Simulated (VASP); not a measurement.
# Sn3Te2 (I4/mmm) in VASP: single point with PBE

Aim: the single point of Sn3Te2 with PBE.

Everything below comes from runs of VASP 6.6.1. Logs are shortened: lines on timing, memory, paths and dates and some standing lists are left out, and cuts for length are marked.

### Step 1. The cell of the first run

The structure is tetragonal, space group I4/mmm (No. 139). Conventional cell: a = 5.978 Å, b = 5.978 Å, c = 11.528 Å, α = 90.00°, β = 90.00°, γ = 90.00°. Sn (site symmetry mmm) has 2 Te at 2.88 Å and 2 Sn at 2.99 Å within 3.8 Å. Within 3.9 Å of Sn (site symmetry 4/mmm) lie 4 Sn at 2.99 Å. Within 3.8 Å of Te (site symmetry -4m2) lie 2 Sn at 2.88 Å.

The cell was generated, and may not be a known phase.

### Step 2. Single point, PBE

Contents of INCAR:

```
ALGO = Normal
EDIFF = 1E-6
ENCUT = 500
GGA = PE
GGA_COMPAT = F
ISIF = 2
ISMEAR = 0
LASPH = T
LCHARG = F
LREAL = F
LWAVE = F
NBANDS = 35
NELM = 120
PREC = Accurate
SIGMA = 0.2
```

Contents of KPOINTS:

```
k-points
0
Gamma
  4 4 4
```

Contents of POSCAR:

```
Sn3Te2
1.0
   -2.9889759154      2.9889759154      5.7638114909
    2.9889759154     -2.9889759154      5.7638114909
    2.9889759154      2.9889759154     -5.7638114909
Sn Te
3 2
Direct
    0.5000000000      0.0000000000      0.5000000000
    0.0000000000      0.5000000000      0.5000000000
    0.0000000000      0.0000000000      0.0000000000
    0.7500000000      0.2500000000      0.5000000000
    0.2500000000      0.7500000000      0.5000000000
```

Potentials or basis: VASP PAW PBE potentials, release 64 (Sn_d, Te).

On the command line:

```sh
$ cat potpaw_PBE.64/Sn_d/POTCAR potpaw_PBE.64/Te/POTCAR > POTCAR
$ mpirun -np 1 vasp_std > vasp.out
```

OUTCAR:

```text
EDIFF = 1E-6
   ENCUT = 500
   GGA = PE
   ISIF = 2
   ISMEAR = 0
   LASPH = T
   LREAL = F
   NELM = 120
   PREC = Accurate

 ion  position               nearest neighbor table
   1  0.500  0.000  0.500-   4 2.88   5 2.88   3 2.99   3 2.99
   2  0.000  0.500  0.500-   4 2.88   5 2.88   3 2.99   3 2.99
   3  0.000  0.000  0.000-   1 2.99   2 2.99   2 2.99   1 2.99
   4  0.750  0.250  0.500-   1 2.88   2 2.88
   5  0.250  0.750  0.500-   1 2.88   2 2.88

  LATTYP: Found a body centered tetragonal cell.
 ALAT       =     5.9779518308
 C/A-ratio  =     1.9283566191

  Lattice vectors:

 A1 = (  -2.9889759154,   2.9889759154,   5.7638114909)
 A2 = (   2.9889759154,  -2.9889759154,   5.7638114909)
 A3 = (   2.9889759154,   2.9889759154,  -5.7638114909)

Analysis of symmetry for initial positions (statically):
=====================================================================
 Subroutine PRICEL returns:
 Original cell was already a primitive cell.

 Routine SETGRP: Setting up the symmetry group for a
 body centered tetragonal supercell.

 Subroutine GETGRP returns: Found 16 space group operations
 (whereof 16 operations were pure point group operations)
 out of a pool of 16 trial point group operations.

The static configuration has the point symmetry D_4h.

Analysis of symmetry for dynamics (positions and initial velocities):
=====================================================================
 Subroutine PRICEL returns:
 Original cell was already a primitive cell.

 Routine SETGRP: Setting up the symmetry group for a
 body centered tetragonal supercell.

 Subroutine GETGRP returns: Found 16 space group operations
 (whereof 16 operations were pure point group operations)
 out of a pool of 16 trial point group operations.

The dynamic configuration has the point symmetry D_4h.

 Subroutine INISYM returns: Found 16 space group operations
 (whereof 16 operations are pure point group operations),
 and found     1 'primitive' translations

----------------------------------------------------------------------------------------

                                     Primitive cell

[... 73 lines left out ...]
   NGXF,Y,Z  is equivalent  to a cutoff of  25.12, 25.12, 25.12 a.u.
 SYSTEM =  unknown system
   PREC   = accura    normal or accurate (medium, high low for compatibility)
   ISTART =      0    job   : 0-new  1-cont  2-samecut
   ICHARG =      2    charge: 1-file 2-atom 10-const
   ISPIN  =      1    spin polarized calculation?
   LNONCOLLINEAR =      F non collinear calculations
   LSORBIT =      F    spin-orbit coupling
   LASPH  =      T    aspherical Exc in radial PAW
   ENCUT  =  500.0 eV  36.75 Ry    6.06 a.u.  13.03 13.03 13.03*2*pi/ulx,y,z
   NELM   =    120;   NELMIN=  2; NELMDL= -5     # of ELM steps
   EDIFF  = 0.1E-05   stopping-criterion for ELM
   LREAL  =      F    real-space projection
[... 7 lines left out ...]
   TEBEG  =    0.0;   TEEND  =   0.0 temperature during run
   PSTRESS=    0.0 pullay stress
   NELECT =      54.0000    total number of electrons
   NUPDOWN=      -1.0000    fix difference up-down
   EMIN   =  10.00;   EMAX   =-10.00  energy-range for DOS
   EFERMI =   0.00;   METHOD = LEGACY
   ISMEAR =     0;   SIGMA  =   0.20  broadening in eV -4-tet -1-fermi 0-gaus
   EFERMI_NEDOS =   21; number of points for ismear=-14 and -15
   IALGO  =     38    algorithm
   IMIX   =      4    mixing-type and parameters
     AMIX     =   0.40;   BMIX     =  1.00
     AMIX_MAG =   1.60;   BMIX_MAG =  1.00
  volume/ion in A,a.u.               =      41.20       278.00
  Fermi-wavevector in a.u.,A,eV,Ry     =   1.047775  1.980007 14.936907  1.097832
  Thomas-Fermi vector in A             =   2.182669
   LORBIT       =      0    0 simple, 1 ext, 2 COOP (PROOUT), +10 PAW based schemes
   GGA     = PE    functional components
   LHFCALC =     F    Hartree Fock is set to
   AEXX    =    0.0000 exact exchange contribution
   IVDW    =     0    specifies the selected vdW correction
   LEPSILON=     F    determine dielectric tensor
   LRPA    =     F    only Hartree local field effects (RPA)
 non-spin polarized calculation
 Gauss-broadening in eV      SIGMA  =   0.20
  energy-cutoff  :      500.00
  volume of cell :      205.98
 maximum number of plane-waves:      5282
 NGX is ok and might be reduce to    54

 number of electron      54.0000014 magnetization

 Free energy of the ion-electron system (eV)
  ---------------------------------------------------
  ext. energy  EPLUGINS =         0.00000000
  ---------------------------------------------------
  free energy    TOTEN  =       -15.90345093 eV

  energy without entropy =      -15.82489626  energy(sigma->0) =      -15.86417359

 E-fermi :   3.5334     XC(G=0):  -8.1409

 val. band max:        3.5009986514   @ k =   0.2500   0.2500   0.2500
 cond. band min:       3.5798536184   @ k =   0.5000   0.5000   0.2500
 fundamental gap:      0.0788549670
 Fermi energy:         3.5334360502

 k-point     1 :       0.0000    0.0000    0.0000
  band No.  band energies     occupation
      1     -18.2287      2.00000
      2     -18.2286      2.00000
      3     -18.1305      2.00000
      4     -18.1305      2.00000
      5     -18.0677      2.00000
      6     -17.9407      2.00000
[... 483 lines left out ...]
     34       8.1271      0.00000
     35       8.1271      0.00000

------------------------ aborting loop because EDIFF is reached ----------------------------------------

  FORCE on cell =-STRESS in cart. coord.  units (eV):
  Direction    XX          YY          ZZ          XY          YZ          ZX
  --------------------------------------------------------------------------------------
  -------------------------------------------------------------------------------------
  Total       -0.0531515     -0.0531515      0.0534479      0.0000000     -0.0000000      0.0000000
  in kB       -0.4134388     -0.4134388      0.4157444      0.0000000     -0.0000000      0.0000000
  external PRESSURE =      -0.1370444 kB  Pullay stress =       0.0000000 kB

 VOLUME and BASIS-vectors are now :
 -----------------------------------------------------------------------------
  energy-cutoff  :      500.00
  volume of cell :      205.98
      direct lattice vectors                 reciprocal lattice vectors
    -2.988975915  2.988975915  5.763811491     0.000000000  0.167281375  0.086748153
     2.988975915 -2.988975915  5.763811491     0.167281375  0.000000000  0.086748153
     2.988975915  2.988975915 -5.763811491     0.167281375  0.167281375  0.000000000

 POSITION                                       TOTAL-FORCE (eV/Angst)
 -----------------------------------------------------------------------------------
      0.00000      2.98898      0.00000         0.000000      0.000000      0.000000
      2.98898      0.00000      0.00000         0.000000      0.000000      0.000000
      0.00000      0.00000      0.00000         0.000000      0.000000      0.000000
      0.00000      2.98898      2.88191         0.000000      0.000000     -0.000000
      2.98898      0.00000      2.88191        -0.000000     -0.000000     -0.000000
 -----------------------------------------------------------------------------------
    total drift:                                0.000000      0.000000     -0.000000

  FREE ENERGIE OF THE ION-ELECTRON SYSTEM (eV)
  ---------------------------------------------------
  free  energy   TOTEN  =       -15.9034509311 eV

  energy  without entropy=      -15.8248962572  energy(sigma->0) =      -15.86417359
```

stdout:

```text
POSCAR found type information on POSCAR SnTe
 POSCAR found :  2 types and       5 ions
 scaLAPACK will be used
 LDA part: xc-table for (Slater+PW92), standard interpolation
 POSCAR, INCAR and KPOINTS ok, starting setup
 FFT: planning ... GRIDC
 FFT: planning ... GRID_SOFT
 FFT: planning ... GRID
 WAVECAR not read
 entering main loop
```

Run time: 3.1 min. Hardware: 1 thread of Intel Xeon (Emerald Rapids), shared host; peak memory 0.41 GiB.

What came out:

- Free energy: -15.9035 eV
- Pressure: 0.0 GPa
- Band gap on the k mesh: zero (bands 27 and 28 overlap by 0.71 eV)

Caveat: semilocal functionals underestimate gaps, and a narrow one can read as zero; spin-orbit coupling is left out, which moves the levels of the heavy elements.

The gap in the log of VASP goes by the Fermi energy; the results here count the filled bands.